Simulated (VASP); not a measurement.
Set up this calculation in VASP 6.6.1, as the native input.

- Task: single point
- Functional: r2SCAN
- Dispersion: D4
- Potentials or basis: VASP PAW PBE potentials, release 64 (Pt, S)
- Cutoff: 550 eV
- k mesh: 8 × 8 × 6
- Occupations: gaussian, width 0.05 eV
- Spin: no spin polarisation
- Dipole correction: no
- Further INCAR settings: ALGO = Normal; EDIFF = 1e-06; NBANDS = 18

Crystal: PtS2.

```
CELL_PARAMETERS angstrom
3.55212 0.00000 0.00000
-1.77606 3.07623 0.00000
0.00000 0.00000 5.08647
ATOMIC_POSITIONS crystal
Pt 0.00000 0.00000 0.00000
S 0.33333 0.66667 0.24028
S 0.66667 0.33333 0.75972
```

One way to write it, as run:

POSCAR

```
PtS2
1.0
    3.5521226186      0.0000000001      0.0000000000
   -1.7760613094      3.0762284250      0.0000000000
    0.0000000000      0.0000000000      5.0864673418
Pt S
1 2
Direct
    0.0000000000      0.0000000000      0.0000000000
    0.3333333333      0.6666666667      0.2402790184
    0.6666666667      0.3333333333      0.7597209816
```

INCAR.step1

```
PREC = Accurate
ENCUT = 550
ISMEAR = 0
SIGMA = 0.05
LREAL = False
LASPH = True
NELM = 120
NBANDS = 18
GGA = PE
ALGO = Normal
EDIFF = 1E-5
LWAVE = True
LCHARG = False
GGA_COMPAT = False
```

INCAR.step2

```
PREC = Accurate
ENCUT = 550
EDIFF = 1E-6
ISMEAR = 0
SIGMA = 0.05
LREAL = False
LASPH = True
NELM = 120
ALGO = Normal
ISIF = 2
LWAVE = False
LCHARG = False
METAGGA = R2SCAN
LMIXTAU = True
IVDW = 13
VDW_S6 = 1.0
VDW_S8 = 0.6018749
VDW_A1 = 0.51559235
VDW_A2 = 5.77342911
NBANDS = 18
ISTART = 1
GGA_COMPAT = False
```

KPOINTS

```
regular mesh
0
Gamma
  8 8 6
```

Potentials or basis: VASP PAW PBE potentials, release 64 (Pt, S).

The run is started by

```console
$ cat potpaw_PBE.64/Pt/POTCAR potpaw_PBE.64/S/POTCAR > POTCAR
$ cp INCAR.step1 INCAR
$ mpirun -np 1 vasp_std > vasp.out
$ cp INCAR.step2 INCAR
$ mpirun -np 1 vasp_std > vasp.out
```

It gave:

```json
{
  "Pressure": "0.4 GPa",
  "Largest force": "0.005 eV/Å",
  "Band gap on the k mesh": "0.84 eV (least direct gap 1.13 eV)",
  "Dispersion energy per atom": "-0.158 eV"
}
```

Caveat: the PAW data sets were made with another functional, which shifts forces and pressure a little; spin-orbit coupling is left out, which moves the levels of the heavy elements.

Run time: 2.4 min on 1 thread of Intel(R) Xeon(R) Processor (Emerald Rapids) (shared host), peak memory 0.21 GiB.
